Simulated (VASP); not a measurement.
**KPt: single point with LDA**

KPt:

```
K Pt
1.0
     3.02565    0.00000    0.00000
    -1.51282    2.62029    0.00000
     0.00000    0.00000    5.38976
K Pt
1 1
Direct
  0.33333 0.66667 0.50000
  0.00000 0.00000 0.00000
```

```json
{"Program": "VASP 6.6.1", "Task": "single point", "Functional": "LDA", "Potentials or basis": "VASP PAW LDA potentials, release 64 (K_sv, Pt)", "Cutoff": "500 eV", "k mesh": "11 × 11 × 6", "Occupations": "methfessel-paxton, width 0.05 eV", "Spin": "no spin polarisation", "Dipole correction": "no", "Further INCAR settings": "ALGO = Normal; EDIFF = 1e-06; NBANDS = 16"}
```

```
Pressure               : -7.7 GPa
Band gap on the k mesh : zero (an odd number of electrons rules out a gap without spin polarisation)
```

Stress tensor (GPa, compression positive):
```
-8.18  0.00  0.00
 0.00 -8.18  0.00
 0.00  0.00 -6.82
```

Levels at points of the mesh, in eV from the Fermi level:
```
           k point  band 6  band 7  band 8  band 9  band 10  band 11  band 12  band 13  band 14  band 15
(0.00, 0.00, 0.00)   -3.23   -2.26   -2.26   -0.93    -0.93     1.65     1.74     5.64     5.64     9.05
(0.00, 0.00, 0.50)   -2.38   -2.27   -2.27   -1.47    -0.93    -0.93     2.82     5.78     5.78     9.04
```

Run time: 21 s on 1 thread of Intel(R) Xeon(R) Processor (Emerald Rapids), with other jobs on the host, peak memory 0.17 GiB.

Caveat: the cell stands under tension; spin-orbit coupling is left out, which moves the levels of the heavy elements.
